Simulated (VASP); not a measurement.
# HfIn2Se5 (P-6m2) in VASP: single point with PBE

Aim: the single point of HfIn2Se5 with PBE.

Program: VASP 6.6.1. These are calculated values, not measurements. Logs are shortened: lines on timing, memory, paths and dates and some standing lists are left out, and cuts for length are marked.

## 1. The cell of the first run

Symmetry: P-6m2, No. 187, hexagonal system. The conventional cell has a = 5.598 Å, b = 5.598 Å, c = 10.947 Å, α = 90.00°, β = 90.00°, γ = 120.00°. Within 4.3 Å of Hf (site symmetry -6m2) lie 3 Se at 3.23 Å. Within 3.7 Å of In (site symmetry 3m) lie 4 Se at 2.84 to 3.16 Å. Se (site symmetry -6m2) has 2 In at 3.16 Å and 3 Hf at 3.23 Å within 4.2 Å. Within 3.7 Å of Se (site symmetry -6m2) lie 6 Se at 2.80 Å. Se (site symmetry mm2) has 6 Se at 2.74 to 2.86 Å and 2 In at 2.84 Å within 3.6 Å.

The cell was generated, and may not be a known phase.

## 2. Single point, PBE

The input, INCAR:

```
SYSTEM = HfIn2Se5
PREC     = Accurate       ! precision mode
ENCUT    = 500            ! plane-wave cutoff, eV
EDIFF    = 1E-6           ! SCF threshold, eV
ISMEAR   = 0              ! smearing method
SIGMA    = 0.15           ! smearing width, eV
LREAL    = .FALSE.        ! projectors in reciprocal space
LASPH    = .TRUE.         ! aspherical terms in the spheres
NELM     = 120            ! most SCF steps
ALGO     = Normal         ! electronic algorithm
ISIF     = 2              ! what is computed and relaxed
LWAVE    = .FALSE.        ! write WAVECAR
LCHARG   = .FALSE.        ! write CHGCAR
GGA      = PE             ! functional
NBANDS   = 43             ! bands
GGA_COMPAT= .FALSE.
```

The input, KPOINTS:

```
regular mesh
0
G
  2 2 2
  0 0 0
```

The input, POSCAR:

```
HfIn2Se5
1.0
    5.5984055776      0.0000000025      0.0000000000
   -2.7992027909      4.8483614496      0.0000000000
    0.0000000000      0.0000000000     10.9472304225
Hf In Se
1 2 5
Direct
    0.3333333333      0.6666666667      0.0000000000
    0.6666666667      0.3333333333      0.2889439449
    0.6666666667      0.3333333333      0.7110560551
    0.6666666667      0.3333333333      0.0000000000
    0.0000000000      0.0000000000      0.5000000000
    0.4963595466      0.5036404534      0.5000000000
    0.4963595466      0.9927190932      0.5000000000
    0.0072809068      0.5036404534      0.5000000000
```

Potentials or basis: VASP PAW PBE potentials, release 64 (Hf_pv, In_d, Se).

The run is started by

```bash
> cat potpaw_PBE.64/Hf_pv/POTCAR potpaw_PBE.64/In_d/POTCAR potpaw_PBE.64/Se/POTCAR > POTCAR
> mpirun -np 1 vasp_std > vasp.out
```

OUTCAR:

```text
SYSTEM = HfIn2Se5
   PREC = Accurate
   ENCUT = 500
   EDIFF = 1E-6
   ISMEAR = 0
   LREAL = .FALSE.
   LASPH = .TRUE.
   NELM = 120
   ISIF = 2
   GGA = PE

 ion  position               nearest neighbor table
   1  0.333  0.667  0.000-   4 3.23   4 3.23   4 3.23
   2  0.667  0.333  0.289-   7 2.84   8 2.84   6 2.84   4 3.16
   3  0.667  0.333  0.711-   7 2.84   8 2.84   6 2.84   4 3.16
   4  0.667  0.333  0.000-   2 3.16   3 3.16   1 3.23   1 3.23   1 3.23
   5  0.000  0.000  0.500-
   6  0.496  0.504  0.500-   7 2.74   8 2.74   2 2.84   3 2.84
   7  0.496  0.993  0.500-   6 2.74   8 2.74   2 2.84   3 2.84
   8  0.007  0.504  0.500-   7 2.74   6 2.74   2 2.84   3 2.84

  LATTYP: Found a hexagonal cell.
 ALAT       =     5.5984055776
 C/A-ratio  =     1.9554193191

  Lattice vectors:

 A1 = (   5.5984055776,   0.0000000025,   0.0000000000)
 A2 = (  -2.7992027909,   4.8483614496,   0.0000000000)
 A3 = (   0.0000000000,   0.0000000000,  10.9472304225)

Analysis of symmetry for initial positions (statically):
=====================================================================
 Subroutine PRICEL returns:
 Original cell was already a primitive cell.

 Routine SETGRP: Setting up the symmetry group for a
 hexagonal supercell.

 Subroutine GETGRP returns: Found 12 space group operations
 (whereof 12 operations were pure point group operations)
 out of a pool of 24 trial point group operations.

The static configuration has the point symmetry D_3h.

Analysis of symmetry for dynamics (positions and initial velocities):
=====================================================================
 Subroutine PRICEL returns:
 Original cell was already a primitive cell.

 Routine SETGRP: Setting up the symmetry group for a
 hexagonal supercell.

 Subroutine GETGRP returns: Found 12 space group operations
 (whereof 12 operations were pure point group operations)
 out of a pool of 24 trial point group operations.

The dynamic configuration has the point symmetry D_3h.

 Subroutine INISYM returns: Found 12 space group operations
 (whereof 12 operations are pure point group operations),
 and found     1 'primitive' translations

----------------------------------------------------------------------------------------

                                     Primitive cell

  volume of cell :     297.1417

  direct lattice vectors                    reciprocal lattice vectors
[... 83 lines left out ...]
   NFREE  =      0    steps in history (QN), initial steepest desc. (CG)
   ISIF   =      2    stress and relaxation
   ISYM   =      2    0-nonsym 1-usesym 2-fastsym
   POTIM  = 0.5000    time-step for ionic-motion
   TEBEG  =    0.0;   TEEND  =   0.0 temperature during run
   PSTRESS=    0.0 pullay stress
   NELECT =      66.0000    total number of electrons
   NUPDOWN=      -1.0000    fix difference up-down
   EMIN   =  10.00;   EMAX   =-10.00  energy-range for DOS
   EFERMI =   0.00;   METHOD = LEGACY
   ISMEAR =     0;   SIGMA  =   0.15  broadening in eV -4-tet -1-fermi 0-gaus
   EFERMI_NEDOS =   21; number of points for ismear=-14 and -15
   IALGO  =     38    algorithm
   IMIX   =      4    mixing-type and parameters
     AMIX     =   0.40;   BMIX     =  1.00
     AMIX_MAG =   1.60;   BMIX_MAG =  1.00
  volume/ion in A,a.u.               =      37.14       250.65
  Fermi-wavevector in a.u.,A,eV,Ry     =   0.991444  1.873558 13.374004  0.982962
  Thomas-Fermi vector in A             =   2.123186
   LORBIT       =      0    0 simple, 1 ext, 2 COOP (PROOUT), +10 PAW based schemes
   GGA     = PE    functional components
   LHFCALC =     F    Hartree Fock is set to
   AEXX    =    0.0000 exact exchange contribution
   IVDW    =     0    specifies the selected vdW correction
   LEPSILON=     F    determine dielectric tensor
   LRPA    =     F    only Hartree local field effects (RPA)
 non-spin polarized calculation
 Gauss-broadening in eV      SIGMA  =   0.15
  energy-cutoff  :      500.00
  volume of cell :      297.14
 maximum number of plane-waves:      7593
 NGX is ok and might be reduce to    42

 number of electron      65.9999997 magnetization

 Free energy of the ion-electron system (eV)
  ---------------------------------------------------
  ext. energy  EPLUGINS =         0.00000000
  ---------------------------------------------------
  free energy    TOTEN  =       -28.91657532 eV

  energy without entropy =      -28.82346269  energy(sigma->0) =      -28.87001901

 E-fermi :   2.0774     XC(G=0):  -7.7096

 val. band max:        1.9575308533   @ k =   0.5000  -0.0000   0.5000
 cond. band min:       2.1002304938   @ k =   0.5000  -0.0000   0.0000
 fundamental gap:      0.1426996405
 Fermi energy:         2.0774344223

 k-point     1 :       0.0000    0.0000    0.0000
  band No.  band energies     occupation
      1     -31.1553      2.00000
      2     -31.1553      2.00000
      3     -31.0374      2.00000
      4     -13.5450      2.00000
      5     -12.2827      2.00000
      6     -12.2827      2.00000
[... 173 lines left out ...]
     42       4.9757      0.00000
     43       5.1907      0.00000

------------------------ aborting loop because EDIFF is reached ----------------------------------------

  FORCE on cell =-STRESS in cart. coord.  units (eV):
  Direction    XX          YY          ZZ          XY          YZ          ZX
  --------------------------------------------------------------------------------------
  -------------------------------------------------------------------------------------
  Total        0.4485239      0.4485239      0.7765898      0.0000000      0.0000000      0.0000000
  in kB        2.4184247      2.4184247      4.1873443      0.0000000      0.0000000      0.0000000
  external PRESSURE =       3.0080646 kB  Pullay stress =       0.0000000 kB

 VOLUME and BASIS-vectors are now :
 -----------------------------------------------------------------------------
  energy-cutoff  :      500.00
  volume of cell :      297.14
      direct lattice vectors                 reciprocal lattice vectors
     5.598405578  0.000000003  0.000000000     0.178622286  0.103127625  0.000000000
    -2.799202791  4.848361450  0.000000000    -0.000000000  0.206255249  0.000000000
     0.000000000  0.000000000 10.947230423     0.000000000  0.000000000  0.091347305

 POSITION                                       TOTAL-FORCE (eV/Angst)
 -----------------------------------------------------------------------------------
     -0.00000      3.23224      0.00000        -0.000000      0.000000      0.000000
      2.79920      1.61612      3.16314        -0.000000      0.000000     -0.080825
      2.79920      1.61612      7.78409        -0.000000     -0.000000      0.080825
      2.79920      1.61612      0.00000        -0.000000     -0.000000      0.000000
      0.00000      0.00000      5.47362        -0.000000      0.000000      0.000000
      1.36903      2.44183      5.47362        -0.041064      0.023708      0.000000
     -0.00000      4.81306      5.47362         0.000000     -0.047417     -0.000000
     -1.36903      2.44183      5.47362         0.041064      0.023708      0.000000
 -----------------------------------------------------------------------------------
    total drift:                               -0.000000      0.000000      0.000000

  FREE ENERGIE OF THE ION-ELECTRON SYSTEM (eV)
  ---------------------------------------------------
  free  energy   TOTEN  =       -28.9165753243 eV

  energy  without entropy=      -28.8234626870  energy(sigma->0) =      -28.87001901
```

OSZICAR:

```text
N       E                     dE             d eps       ncg     rms          rms(c)
DAV:   1     0.542049558856E+03    0.54205E+03   -0.27668E+04   352   0.138E+03
DAV:   2     0.462892995537E+02   -0.49576E+03   -0.46707E+03   371   0.342E+02
DAV:   3    -0.283947620448E+02   -0.74684E+02   -0.73154E+02   450   0.141E+02
DAV:   4    -0.328554914128E+02   -0.44607E+01   -0.43575E+01   432   0.357E+01
DAV:   5    -0.331209836372E+02   -0.26549E+00   -0.25919E+00   501   0.825E+00    0.135E+01
DAV:   6    -0.292144222576E+02    0.39066E+01   -0.30855E+01   439   0.987E+00    0.108E+01
DAV:   7    -0.290437098773E+02    0.17071E+00   -0.55280E+00   410   0.571E+00    0.764E+00
DAV:   8    -0.291249430896E+02   -0.81233E-01   -0.28222E+00   424   0.375E+00    0.291E+00
DAV:   9    -0.289308871320E+02    0.19406E+00   -0.19910E+00   410   0.282E+00    0.116E+00
DAV:  10    -0.289238978068E+02    0.69893E-02   -0.56609E-02   424   0.836E-01    0.498E-01
DAV:  11    -0.289154393187E+02    0.84585E-02   -0.37152E-02   482   0.630E-01    0.229E-01
DAV:  12    -0.289192627847E+02   -0.38235E-02   -0.13476E-02   488   0.412E-01    0.307E-01
DAV:  13    -0.289164647780E+02    0.27980E-02   -0.58348E-03   447   0.308E-01    0.100E-01
DAV:  14    -0.289165021952E+02   -0.37417E-04   -0.14714E-03   472   0.114E-01    0.455E-02
DAV:  15    -0.289165602691E+02   -0.58074E-04   -0.21376E-04   471   0.442E-02    0.414E-02
DAV:  16    -0.289165664886E+02   -0.62195E-05   -0.23459E-05   400   0.242E-02    0.184E-02
DAV:  17    -0.289165749075E+02   -0.84189E-05   -0.74399E-05   410   0.291E-02    0.102E-02
DAV:  18    -0.289165753243E+02   -0.41680E-06   -0.92810E-06   365   0.145E-02
   1 F= -.28916575E+02 E0= -.28870019E+02  d E =-.931126E-01
```

It took 2.8 min on 1 thread of Intel Xeon 8481C, shared host; peak memory 0.39 GiB.

Results:

```
Free energy            : -28.9166 eV
Pressure               : 0.3 GPa
Largest force          : 0.081 eV/Å
Band gap on the k mesh : zero (bands 33 and 34 overlap by 0.45 eV)
```

Forces in eV/Å, atoms in the order of the input:
```
Hf   0.000  0.000  0.000
In   0.000  0.000 -0.081
In   0.000  0.000  0.081
Se   0.000  0.000  0.000
Se   0.000  0.000  0.000
Se  -0.041  0.024  0.000
Se   0.000 -0.047  0.000
Se   0.041  0.024  0.000
```

Caveat: the k points lie up to 0.65 Å⁻¹ apart; spin-orbit coupling is left out, which moves the levels of the heavy elements.

The gap in the log of VASP goes by the Fermi energy; the results here count the filled bands.